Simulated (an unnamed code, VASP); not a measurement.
## TaC in VASP and in the unnamed code

Contents of INCAR:

```
ALGO = Normal
EDIFF = 1E-7
EDIFFG = -0.01
ENCUT = 600
GGA = PE
GGA_COMPAT = False
IBRION = 2
ISIF = 3
ISMEAR = -1
LASPH = True
LCHARG = False
LREAL = False
LWAVE = False
NELM = 120
NELMIN = 4
NSW = 80
PREC = Accurate
SIGMA = 0.15
```

KPOINTS

```
k-points
0
Gamma
  17 17 17
```

File POSCAR:

```
TaC
1.0
    0.0000000000      2.2230000000      2.2230000000
    2.2230000000      0.0000000000      2.2230000000
    2.2230000000      2.2230000000      0.0000000000
Ta C
1 1
Direct
    0.0000000000      0.0000000000      0.0000000000
    0.5000000000      0.5000000000      0.5000000000
```

Input for the unnamed code:

```yaml
crystal:
  lattice:
    - [0.0, 2.223, 2.223]
    - [2.223, 0.0, 2.223]
    - [2.223, 2.223, 0.0]
  atoms:
    - { symbol: Ta, position: [0.0, 0.0, 0.0] }
    - { symbol: C, position: [0.5, 0.5, 0.5] }
kpoints:
  mp_grid:
    grid: [17, 17, 17]
hamiltonian:
  pseudopotentials:
    kind: paw
scf:
  occupations:
    method: fermi_dirac
    width: 0.15
relax:
  cell: {}
```

Alike in both runs: task relaxation of cell and atoms; functional PBE; k mesh 17 × 17 × 17; occupations fermi-dirac, width 0.15 eV; no spin polarisation.

```csv
,VASP,unnamed code
version,VASP 6.6.1,unnamed code
potentials or method,"VASP PAW PBE potentials, release 64 (Ta_pv, C), cutoff 600 eV","plane waves, PAW"
valence electrons in the cell,15,17
```

|  | VASP | unnamed code | unnamed code less VASP |
| --- | --- | --- | --- |
| relaxed volume (Å³/atom) | 11.24 | 11.21 | -0.026 |
| relaxed length of the cell vector where the two differ most in proportion (Å) | 3.168 | 3.165 | -0.0025 |

VASP's potentials hold 15 valence electrons a cell and the unnamed code's 17, so a difference there can come from the potentials and not from the codes.

Spin-orbit coupling is off throughout.
